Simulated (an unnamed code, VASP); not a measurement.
Cu2B: VASP beside the unnamed code

```
CELL_PARAMETERS angstrom
0.00000 3.28347 3.28347
3.28347 0.00000 3.28347
3.28347 3.28347 0.00000
ATOMIC_POSITIONS crystal
Cu 0.11447 0.12417 0.13906
Cu 0.63306 0.13388 0.11797
Cu 0.12936 0.11480 0.62470
Cu 0.12835 0.62389 0.12266
B 0.50439 0.50171 0.49345
B 0.74970 0.74361 0.75461
```

Change from the starting cell: atoms moved at random, drawn with an rms of 0.05 Å.

Alike in both runs: task single point; functional PBE; k mesh 7 × 7 × 7; occupations fermi-dirac, width 0.05 eV; no spin polarisation.

|  | VASP | unnamed code |
| --- | --- | --- |
| version | VASP 6.6.1 | unnamed code |
| potentials or method | VASP PAW PBE potentials, release 64 (Cu, B) | unnamed-code PAW |
| plane-wave cutoff (eV) | 600 | 420 |
| valence electrons in the cell | 50 | 82 |

VASP gave:

| Property | Result |
| --- | --- |
| gap on the k mesh at the Fermi level (eV) | none |
| pressure (GPa) | 0.8 |
| traceless stress, the component that is largest in VASP (GPa) | 0.38 |
| rms of the force components (eV/Å) | 0.234 |

Which values does the unnamed code return?

gap on the k mesh at the Fermi level (eV): none; pressure (GPa): 0.3; traceless stress, the component that is largest in VASP (GPa): 0.38; rms of the force components (eV/Å): 0.233.

Atom by atom the forces differ by 0.002 eV/Å (rms over components). A gap of «none» marks a metal or a gap that the smearing closes. The functional is the same, so the differences come from potentials, cutoffs and numerics. VASP's potentials hold 50 valence electrons a cell and the unnamed code's 82, so a difference there can come from the potentials and not from the codes.

How long it took:

|  | VASP | unnamed code |
| --- | --- | --- |
| wall time | not given | 13 s |
| run on | 1 core | 2 threads |
| processor | Intel Xeon Platinum 8259CL (Skylake/Cascade Lake) | Intel Xeon Platinum 8559C (Emerald Rapids) |
| launch command | `mpirun -np 1 vasp_std > vasp.out` | `dft run input.yaml --threads 2 --pin off --max-ram 5120MiB --backend cpu --events-out ev --progress --plain --runs-dir out` |

Each time is that of a single run on a host shared with other jobs, which can slow it. A time includes anything else that the run computed. The unnamed code was a development build.
